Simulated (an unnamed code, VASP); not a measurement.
# MgNb2O5 in VASP and in the unnamed code

```
Mg Nb O
1.0
     2.04270   -4.77406    0.00000
     2.04270    4.77406    0.00000
     0.00000    0.00000   10.28117
Mg Nb O
2 4 10
Direct
  0.19340 0.80660 0.25000
  0.80660 0.19340 0.75000
  0.84502 0.15498 0.05773
  0.84502 0.15498 0.44227
  0.15498 0.84502 0.55773
  0.15498 0.84502 0.94227
  0.04949 0.95051 0.10883
  0.04949 0.95051 0.39117
  0.32778 0.67222 0.41994
  0.32778 0.67222 0.08006
  0.95051 0.04949 0.60883
  0.95051 0.04949 0.89117
  0.67222 0.32778 0.91994
  0.67222 0.32778 0.58006
  0.23255 0.76745 0.75000
  0.76745 0.23255 0.25000
```

Alike in both runs: functional PBE; k mesh 8 × 8 × 4; occupations gaussian, width 0.1 eV; no spin polarisation.

The unnamed code relaxed the structure, and its values are those at the end. VASP's run is a single point on that final structure, the one shown.

```csv
,VASP,unnamed code
version,VASP 6.6.1,unnamed code
potentials or method,"VASP PAW PBE potentials, release 64 (Mg, Nb_sv, O)","scalar-relativistic, plane waves, PAW"
plane-wave cutoff (eV),520,420
valence electrons in the cell,116,132
```

|  | VASP | unnamed code | unnamed code less VASP |
| --- | --- | --- | --- |
| gap on the k mesh at the Fermi level (eV) | none | none | - |
| pressure (GPa) | -0.4 | 0.0 | +0.39 |
| rms of the force components (eV/Å) | 0.006 | 0.003 | -0.0027 |

A gap of «none» marks a metal or a gap that the smearing closes. VASP's potentials hold 116 valence electrons a cell and the unnamed code's 132, so a difference there can come from the potentials and not from the codes.

Run times:

- unnamed code: 246 s of wall time on 1 thread of an Intel Xeon Platinum 8259CL (Skylake/Cascade Lake), started by `dft run input.yaml --threads 1 --pin off --max-ram 2560MiB --backend cpu --events-out ev --progress --plain --runs-dir out`.

Each run was timed once on a host shared with other jobs, which can slow it. The unnamed code's time covers its whole relaxation, of 4 steps. The unnamed code was a development build.
